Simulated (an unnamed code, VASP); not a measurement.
## BN in VASP and in the unnamed code

```
B N
1.0
     2.55394    0.00000    0.00000
    -1.27697    2.21178    0.00000
     0.00000    0.00000    4.22685
B N
2 2
Direct
  0.61918 0.23836 0.99972
  0.38082 0.76164 0.49972
  0.71753 0.43506 0.62528
  0.28247 0.56494 0.12528
```

Alike in both runs: task single point; functional PBE; k mesh 12 × 12 × 6; occupations gaussian, width 0.05 eV; collinear spin.

```csv
,VASP,unnamed code
version,VASP 6.6.1,unnamed code
potentials or method,"VASP PAW PBE potentials, release 64 (B, N)","scalar-relativistic, plane waves, PAW"
plane-wave cutoff (eV),600,420
valence electrons in the cell,16,16
```

The unnamed code gave:

- gap on the k mesh at the Fermi level (eV): 3.92
- pressure (GPa): -1.1
- traceless stress, the component that is largest in VASP (GPa): -19.07
- rms of the force components (eV/Å): 1.235
- net moment per atom (μB): 0.00

What did VASP give for the same quantities?

gap on the k mesh at the Fermi level (eV): 3.91; pressure (GPa): -1.1; traceless stress, the component that is largest in VASP (GPa): -18.99; rms of the force components (eV/Å): 1.234; net moment per atom (μB): 0.00.

Atom by atom the forces differ by 0.004 eV/Å (rms over components). The unnamed code's warnings: seeded moment not kept.

Cost of the runs:

- unnamed code: 27 s of wall time on 2 threads of an Intel Xeon Platinum 8259CL (Skylake/Cascade Lake), started by `dft run input.yaml --threads 2 --pin off --max-ram 5120MiB --backend cpu --events-out ev --progress --plain --runs-dir out`.

Each time is that of a single run on a shared host, so it is rough. A run may also have computed things that aren't shown. The unnamed code was a development build. These times show the scale of the cost.
